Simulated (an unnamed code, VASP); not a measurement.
**Two plane-wave programs on Pb**

The input INCAR:

```
SYSTEM = Pb
  PREC = Accurate
  ENCUT = 600
  EDIFF = 1E-7
  ISMEAR = -1
  SIGMA = 0.1
  LREAL = .False.
  LASPH = .True.
  NELM = 60
  ALGO = Normal
  ISIF = 3
  LWAVE = .False.
  LCHARG = .False.
  GGA = PS
  IBRION = 2
  NSW = 80
  EDIFFG = -0.01
```

Contents of KPOINTS:

```
Automatic mesh
0
Gamma
  10 10 3
  0 0 0
```

Contents of POSCAR:

```
Pb
1.0
    3.5005272341      0.0000000000      0.0000000000
   -1.7502636171      3.0315455114      0.0000000000
    0.0000000000      0.0000000000     11.4327219467
Pb
4
Direct
    0.0000000000      0.0000000000      0.0000000000
    0.0000000000      0.0000000000      0.5000000000
    0.3333333333      0.6666666667      0.2500000000
    0.6666666667      0.3333333333      0.7500000000
```

Input for the unnamed code:

```yaml
crystal:
  lattice:
    - [3.5005272341, 0.0, 0.0]
    - [-1.7502636171, 3.0315455114, 0.0]
    - [0.0, 0.0, 11.4327219467]
  atoms:
    - { symbol: Pb, position: [0.0, 0.0, 0.0] }
    - { symbol: Pb, position: [0.0, 0.0, 0.5] }
    - { symbol: Pb, position: [0.3333333333, 0.6666666667, 0.25] }
    - { symbol: Pb, position: [0.6666666667, 0.3333333333, 0.75] }
hamiltonian:
  xc: pbesol
  pseudopotentials:
    kind: paw
    paw:
      Pb: "pseudopotentials/Pb.paw"
basis:
  ecutwfc: 420
  fft_grid_basis: typed
kpoints:
  mp_grid: { grid: [10, 10, 3], shift: [0, 0, 0] }
magnetization:
  spin_polarized: false
scf:
  occupations: { method: fermi_dirac, width: 0.1 }
relax:
  max_steps: 60
  f_tol: 0.01
  cell: {}
output:
  write_density: true
  write_potential: true
  elf: true
  volumetric_format: npy
```

Alike in both runs: task relaxation of cell and atoms; functional PBEsol; k mesh 10 × 10 × 3; occupations fermi-dirac, width 0.1 eV; no spin polarisation.

|  | VASP | unnamed code |
| --- | --- | --- |
| version | VASP 6.6.1 | unnamed code |
| potentials or method | VASP PAW PBE potentials, release 64 (Pb_d) | plane waves (420 eV) with PAW, scalar-relativistic |
| plane-wave cutoff (eV) | 600 | 420 |
| valence electrons in the cell | 56 | 56 |

|  | VASP | unnamed code | unnamed code less VASP |
| --- | --- | --- | --- |
| relaxed volume (Å³/atom) | 29.91 | 29.91 | -0.003 |
| relaxed length of the cell vector where the two differ most in proportion (Å) | 11.328 | 11.333 | +0.0054 |

VASP's potentials were made for PBE, not for PBEsol, and the unnamed code warns of the same on its side.

Spin-orbit coupling is off throughout.
